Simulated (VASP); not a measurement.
# Ta2N (P-31m) in VASP: single point with r2SCAN

Aim: the single point of Ta2N with r2SCAN.

All numbers are computed with VASP 6.6.1; they aren't measurements. Logs are shortened: lines on timing, memory, paths and dates and some standing lists are left out, and cuts for length are marked.

## (1) The cell of the first run

Symmetry: P-31m, No. 162, trigonal system. Conventional cell: a = 5.291 Å, b = 5.291 Å, c = 4.930 Å, α = 90.00°, β = 90.00°, γ = 120.00°. Ta (site symmetry m) has 3 N at 2.14 to 2.16 Å within 2.8 Å. N (site symmetry 32) has 6 Ta at 2.16 Å within 2.9 Å. N (site symmetry -3m) has 6 Ta at 2.14 Å within 2.8 Å.

## (2) Single point, r2SCAN

The input, POSCAR:

```
Ta2N
1.0
    5.2909180176      0.0000000000      0.0000000000
   -2.6454590088      4.5820694126      0.0000000000
    0.0000000000      0.0000000000      4.9303267199
Ta N
6 3
Direct
    0.6667473001      0.6667473001      0.7533372614
    0.0000000000      0.3332526999      0.7533372614
    0.3332526999      0.0000000000      0.7533372614
    0.3332526999      0.3332526999      0.2466627386
    0.0000000000      0.6667473001      0.2466627386
    0.6667473001      0.0000000000      0.2466627386
    0.6666666667      0.3333333333      0.5000000000
    0.3333333333      0.6666666667      0.5000000000
    0.0000000000      0.0000000000      0.0000000000
```

The input, INCAR.step1:

```
SYSTEM = Ta2N
PREC = Accurate
ENCUT = 520
ISMEAR = 0
SIGMA = 0.1
LREAL = .FALSE.
LASPH = .TRUE.
NELM = 80
NBANDS = 50
GGA = PE
ALGO = Normal
EDIFF = 1E-4
LWAVE = .TRUE.
LCHARG = .FALSE.
KPAR = 4
```

The input, INCAR.step2:

```
SYSTEM = Ta2N
PREC = Accurate
ENCUT = 520
EDIFF = 1E-7
ISMEAR = 0
SIGMA = 0.1
LREAL = .FALSE.
LASPH = .TRUE.
NELM = 80
ALGO = Normal
ISIF = 2
LWAVE = .FALSE.
LCHARG = .FALSE.
METAGGA = R2SCAN
LMIXTAU = .TRUE.
NBANDS = 50
ISTART = 1
KPAR = 4
```

The input, KPOINTS:

```
Automatic mesh
0
G
  12 12 8
  0 0 0
```

Potentials or basis: VASP PAW PBE potentials, release 64 (Ta_pv, N).

Run with:

```sh
$ cat potpaw_PBE.64/Ta_pv/POTCAR potpaw_PBE.64/N/POTCAR > POTCAR
$ cp INCAR.step1 INCAR
$ mpirun -np 4 vasp_std > vasp.out
$ cp INCAR.step2 INCAR
$ mpirun -np 4 vasp_std > vasp.out
```

OUTCAR:

```text
SYSTEM = Ta2N
   PREC = Accurate
   ENCUT = 520
   EDIFF = 1E-7
   ISMEAR = 0
   LREAL = .FALSE.
   LASPH = .TRUE.
   NELM = 80
   ISIF = 2
   METAGGA = R2SCAN
   ISTART = 1

 ion  position               nearest neighbor table
   1  0.667  0.667  0.753-   9 2.14   8 2.16   7 2.16   5 3.00   6 3.00   4 3.00   3 3.05   2 3.05
                             3 3.06   2 3.06   2 3.06   3 3.06   5 3.06   6 3.06   4 3.06
   2  0.000  0.333  0.753-   9 2.14   7 2.16   8 2.16   4 3.00   6 3.00   5 3.00   3 3.05   1 3.05
                             3 3.06   1 3.06   1 3.06   3 3.06   4 3.06   6 3.06   5 3.06
   3  0.333  0.000  0.753-   9 2.14   8 2.16   7 2.16   5 3.00   4 3.00   6 3.00   2 3.05   1 3.05
                             2 3.06   1 3.06   2 3.06   1 3.06   4 3.06   5 3.06   6 3.06
   4  0.333  0.333  0.247-   9 2.14   7 2.16   8 2.16   2 3.00   3 3.00   1 3.00   6 3.05   5 3.05
                             6 3.06   5 3.06   5 3.06   6 3.06   2 3.06   3 3.06   1 3.06
   5  0.000  0.667  0.247-   9 2.14   8 2.16   7 2.16   1 3.00   3 3.00   2 3.00   6 3.05   4 3.05
                             6 3.06   4 3.06   4 3.06   6 3.06   1 3.06   3 3.06   2 3.06
   6  0.667  0.000  0.247-   9 2.14   7 2.16   8 2.16   2 3.00   1 3.00   3 3.00   5 3.05   4 3.05
                             4 3.06   5 3.06   4 3.06   5 3.06   1 3.06   2 3.06   3 3.06
   7  0.667  0.333  0.500-   2 2.16   6 2.16   3 2.16   5 2.16   4 2.16   1 2.16
   8  0.333  0.667  0.500-   5 2.16   3 2.16   6 2.16   2 2.16   1 2.16   4 2.16
   9  0.000  0.000  0.000-   3 2.14   6 2.14   1 2.14   4 2.14   5 2.14   2 2.14

  LATTYP: Found a hexagonal cell.
 ALAT       =     5.2909180176
 C/A-ratio  =     0.9318471206

  Lattice vectors:

 A1 = (   5.2909180176,   0.0000000000,   0.0000000000)
 A2 = (  -2.6454590088,   4.5820694126,   0.0000000000)
 A3 = (   0.0000000000,   0.0000000000,   4.9303267199)

Analysis of symmetry for initial positions (statically):
=====================================================================
 Subroutine PRICEL returns:
 Original cell was already a primitive cell.

 Routine SETGRP: Setting up the symmetry group for a
 hexagonal supercell.

 Subroutine GETGRP returns: Found 12 space group operations
 (whereof 12 operations were pure point group operations)
 out of a pool of 24 trial point group operations.

The static configuration has the point symmetry D_3d.

Analysis of symmetry for dynamics (positions and initial velocities):
=====================================================================
 Subroutine PRICEL returns:
 Original cell was already a primitive cell.

 Routine SETGRP: Setting up the symmetry group for a
 hexagonal supercell.

 Subroutine GETGRP returns: Found 12 space group operations
 (whereof 12 operations were pure point group operations)
 out of a pool of 24 trial point group operations.

The dynamic configuration has the point symmetry D_3d.

 Subroutine INISYM returns: Found 12 space group operations
 (whereof 12 operations are pure point group operations),
 and found     1 'primitive' translations

----------------------------------------------------------------------------------------

                                     Primitive cell

  volume of cell :     119.5277

  direct lattice vectors                    reciprocal lattice vectors
     5.290918018  0.000000000  0.000000000     0.189003118  0.109121001  0.000000000
    -2.645459009  4.582069413  0.000000000     0.000000000  0.218242002  0.000000000
     0.000000000  0.000000000  4.930326720     0.000000000  0.000000000  0.202826315

  length of vectors
     5.290918018  5.290918018  4.930326720     0.218242002  0.218242002  0.202826315

  position of ions in fractional coordinates (direct lattice)
     0.666747300  0.666747300  0.753337261
     0.000000000  0.333252700  0.753337261
     0.333252700  0.000000000  0.753337261
     0.333252700  0.333252700  0.246662739
     0.000000000  0.666747300  0.246662739
     0.666747300  0.000000000  0.246662739
     0.666666667  0.333333333  0.500000000
     0.333333333  0.666666667  0.500000000
     0.000000000  0.000000000  0.000000000

  ion indices of the primitive-cell ions
   primitive index   ion index
                 1           1
                 2           2
                 3           3
                 4           4
                 5           5
                 6           6
                 7           7
                 8           8
                 9           9

----------------------------------------------------------------------------------------

 KPOINTS: Automatic mesh

Automatic generation of k-mesh.
 Grid dimensions read from file:
 generate k-points for:   12   12    8

 Generating k-lattice:

  Cartesian coordinates                     Fractional coordinates (reciprocal lattice)
     0.015750260  0.009093417  0.000000000     0.083333333 -0.000000000  0.000000000
     0.000000000  0.018186833  0.000000000     0.000000000  0.083333333  0.000000000
     0.000000000  0.000000000  0.025353289     0.000000000  0.000000000  0.125000000

  Length of vectors
     0.018186833  0.018186833  0.025353289

  Shift w.r.t. Gamma in fractional coordinates (k-lattice)
     0.000000000  0.000000000  0.000000000

 Subroutine IBZKPT returns following result:
 ===========================================

 Found    131 irreducible k-points:

 Following reciprocal coordinates:
            Coordinates               Weight
  0.000000  0.000000  0.000000      1.000000
  0.083333  0.000000  0.000000      6.000000
  0.166667  0.000000  0.000000      6.000000
  0.250000  0.000000  0.000000      6.000000
  0.333333  0.000000  0.000000      6.000000
  0.416667 -0.000000  0.000000      6.000000
[... 16 lines left out ...]
  0.250000  0.000000  0.125000     12.000000
  0.333333  0.000000  0.125000     12.000000
 [... further k-points ...]
   k-points           NKPTS =    131   k-points in BZ     NKDIM =    131   number of bands    NBANDS=     50
   number of dos      NEDOS =    301   number of ions     NIONS =      9
   total plane-waves  NPLWV =  64000
   dimension x,y,z NGX =    40 NGY =   40 NGZ =   40
   dimension x,y,z NGXF=    80 NGYF=   80 NGZF=   80
   ions per type =               6   3
   NGX,Y,Z   is equivalent  to a cutoff of  12.57, 12.57, 13.49 a.u.
   NGXF,Y,Z  is equivalent  to a cutoff of  25.14, 25.14, 26.98 a.u.
 SYSTEM =  Ta2N
   PREC   = accura    normal or accurate (medium, high low for compatibility)
   ISTART =      1    job   : 0-new  1-cont  2-samecut
   ICHARG =      0    charge: 1-file 2-atom 10-const
   ISPIN  =      1    spin polarized calculation?
   LNONCOLLINEAR =      F non collinear calculations
   LSORBIT =      F    spin-orbit coupling
   LASPH  =      T    aspherical Exc in radial PAW
   ENCUT  =  520.0 eV  38.22 Ry    6.18 a.u.   9.84  9.84  9.17*2*pi/ulx,y,z
   NELM   =     80;   NELMIN=  2; NELMDL=  0     # of ELM steps
   EDIFF  = 0.1E-06   stopping-criterion for ELM
   LREAL  =      F    real-space projection
   EDIFFG = 0.1E-05   stopping-criterion for IOM
   NSW    =      0    number of steps for IOM
   IBRION =     -1    ionic relax: 0-MD 1-quasi-New 2-CG
   NFREE  =      0    steps in history (QN), initial steepest desc. (CG)
   ISIF   =      2    stress and relaxation
   ISYM   =      2    0-nonsym 1-usesym 2-fastsym
   POTIM  = 0.5000    time-step for ionic-motion
   TEBEG  =    0.0;   TEEND  =   0.0 temperature during run
   PSTRESS=    0.0 pullay stress
   NELECT =      81.0000    total number of electrons
   NUPDOWN=      -1.0000    fix difference up-down
   EMIN   =  10.00;   EMAX   =-10.00  energy-range for DOS
   EFERMI =   0.00;   METHOD = LEGACY
   ISMEAR =     0;   SIGMA  =   0.10  broadening in eV -4-tet -1-fermi 0-gaus
   EFERMI_NEDOS =   21; number of points for ismear=-14 and -15
   IALGO  =     38    algorithm
   IMIX   =      4    mixing-type and parameters
     AMIX     =   0.40;   BMIX     =  1.00
     AMIX_MAG =   1.60;   BMIX_MAG =  1.00
  volume/ion in A,a.u.               =      13.28        89.62
  Fermi-wavevector in a.u.,A,eV,Ry     =   1.437961  2.717352 28.133191  2.067731
  Thomas-Fermi vector in A             =   2.556980
   LORBIT       =      0    0 simple, 1 ext, 2 COOP (PROOUT), +10 PAW based schemes
   METAGGA = R2SCAN    functional components
   LHFCALC =     F    Hartree Fock is set to
   AEXX    =    0.0000 exact exchange contribution
   IVDW    =     0    specifies the selected vdW correction
   LEPSILON=     F    determine dielectric tensor
   LRPA    =     F    only Hartree local field effects (RPA)
 non-spin polarized calculation
 Gauss-broadening in eV      SIGMA  =   0.10
  energy-cutoff  :      520.00
  volume of cell :      119.53
 maximum number of plane-waves:      3244
   NGX = 19   NGY = 19   NGZ = 19

 number of electron      81.0000001 magnetization

 Free energy of the ion-electron system (eV)
  ---------------------------------------------------
  ext. energy  EPLUGINS =         0.00000000
  ---------------------------------------------------
  free energy    TOTEN  =      -328.17862920 eV

  energy without entropy =     -328.16552023  energy(sigma->0) =     -328.17207472

 E-fermi :   7.5141     XC(G=0): -14.0761

 val. band max:        7.5048742225   @ k =   0.1667   0.0833   0.0000
 cond. band min:       7.5294474815   @ k =  -0.2500  -0.4167   0.1250
 fundamental gap:      0.0245732590
 Fermi energy:         7.5140570159

 k-point     1 :       0.0000    0.0000    0.0000
  band No.  band energies     occupation
      1     -29.5717      2.00000
      2     -29.1860      2.00000
      3     -29.0118      2.00000
      4     -29.0118      2.00000
      5     -28.9851      2.00000
      6     -28.9851      2.00000
[... 42 lines left out ...]
     49      10.6833      0.00000
     50      11.1949      0.00000

 k-point     2 :       0.0833    0.0000    0.0000
  band No.  band energies     occupation
      1     -29.5648      2.00000
      2     -29.1944      2.00000
      3     -29.0385      2.00000
      4     -29.0363      2.00000
      5     -28.9920      2.00000
      6     -28.9665      2.00000
[... 1158 lines left out ...]
 k-point    24 :       0.3333    0.0000    0.1250
  band No.  band energies     occupation
      1     -29.4648      2.00000
      2     -29.2701      2.00000
      3     -29.1344      2.00000
      4     -29.0921      2.00000
      5     -29.0034      2.00000
      6     -28.9707      2.00000
[... 42 lines left out ...]
     49      10.6547      0.00000
     50      11.1139      0.00000

 [... further k-points ...]
[... 5 lines left out ...]
  --------------------------------------------------------------------------------------
  -------------------------------------------------------------------------------------
  Total        0.9087923      0.9087923      0.8353416      0.0000000      0.0000000      0.0000000
  in kB       12.1816701     12.1816701     11.1971194      0.0000000      0.0000000      0.0000000
  external PRESSURE =      11.8534865 kB  Pullay stress =       0.0000000 kB

 VOLUME and BASIS-vectors are now :
 -----------------------------------------------------------------------------
  energy-cutoff  :      520.00
  volume of cell :      119.53
      direct lattice vectors                 reciprocal lattice vectors
     5.290918018  0.000000000  0.000000000     0.189003118  0.109121001  0.000000000
    -2.645459009  4.582069413  0.000000000     0.000000000  0.218242002  0.000000000
     0.000000000  0.000000000  4.930326720     0.000000000  0.000000000  0.202826315

 POSITION                                       TOTAL-FORCE (eV/Angst)
 -----------------------------------------------------------------------------------
      1.76385      3.05508      3.71420        -0.001714     -0.002968      0.023074
     -0.88161      1.52699      3.71420        -0.001714      0.002968      0.023074
      1.76321      0.00000      3.71420         0.003428      0.000000      0.023074
      0.88161      1.52699      1.21613         0.001714      0.002968     -0.023074
     -1.76385      3.05508      1.21613         0.001714     -0.002968     -0.023074
      3.52771      0.00000      1.21613        -0.003428      0.000000     -0.023074
      2.64546      1.52736      2.46516        -0.000000      0.000000      0.000000
     -0.00000      3.05471      2.46516         0.000000      0.000000      0.000000
      0.00000      0.00000      0.00000        -0.000000      0.000000      0.000000
 -----------------------------------------------------------------------------------
    total drift:                                0.000000     -0.000000      0.000000

  FREE ENERGIE OF THE ION-ELECTRON SYSTEM (eV)
  ---------------------------------------------------
  free  energy   TOTEN  =      -328.1786292017 eV

  energy  without entropy=     -328.1655202346  energy(sigma->0) =     -328.17207472
```

Wall time 14 min (4 MPI ranks of Oxide Virtual Turin-like, shared host); peak memory 0.64 GiB.

What came out:

```yaml
Free_energy: -328.1786 eV
Pressure: 1.2 GPa
Largest_force: 0.023 eV/Å
Band_gap_on_the_k_mesh: zero (an odd number of electrons rules out a gap without spin polarisation)
```

Forces on the atoms (eV/Å):
```
Ta  -0.002 -0.003  0.023
Ta  -0.002  0.003  0.023
Ta   0.003  0.000  0.023
Ta   0.002  0.003 -0.023
Ta   0.002 -0.003 -0.023
Ta  -0.003  0.000 -0.023
N    0.000  0.000  0.000
N    0.000  0.000  0.000
N    0.000  0.000  0.000
```

Stress tensor (GPa, compression positive):
```
1.22 0.00 0.00
0.00 1.22 0.00
0.00 0.00 1.12
```

Caveat: the PAW data sets were made with another functional, which shifts forces and pressure a little; spin-orbit coupling is left out, which moves the levels of the heavy elements.

The gap in the log of VASP goes by the Fermi energy; the results here count the filled bands.